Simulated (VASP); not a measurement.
A run of VASP 6.6.1:

The input INCAR:

```
PREC     = Accurate       # precision mode
ENCUT    = 520            # plane-wave cutoff, eV
EDIFF    = 1E-7           # SCF threshold, eV
ISMEAR   = 0              # smearing method
SIGMA    = 0.15           # smearing width, eV
LREAL    = F              # projectors in reciprocal space
LASPH    = T              # aspherical terms in the spheres
NELM     = 100            # most SCF steps
ALGO     = Fast           # electronic algorithm
ISIF     = 2              # what is computed and relaxed
LWAVE    = F              # write WAVECAR
LCHARG   = F              # write CHGCAR
GGA      = PS             # functional
NBANDS   = 14             # bands
```

Contents of KPOINTS:

```
Automatic mesh
0
Gamma
  16 16 16
```

Contents of POSCAR:

```
TiAl
1.0
    3.1277426589      0.0000000000      0.0000000000
    0.0000000000      3.1277426589      0.0000000000
    0.0000000000      0.0000000000      3.1277426589
Ti Al
1 1
Direct
    0.0000000000      0.0000000000      0.0000000000
    0.5000000000      0.5000000000      0.5000000000
```

Potentials or basis: VASP PAW PBE potentials, release 64 (Ti_sv, Al).

Launch:

```console
$ cat potpaw_PBE.64/Ti_sv/POTCAR potpaw_PBE.64/Al/POTCAR > POTCAR
$ mpirun -np 1 vasp_std > vasp.out
```

Hardware: 1 thread of Intel Xeon 8481C, with other jobs on the host.

How long does it take, and how much memory?

Wall time 100 s on 1 thread of Intel Xeon 8481C, with other jobs on the host, peak memory 0.2 GiB. Counts: scf iterations 31, k points 165.
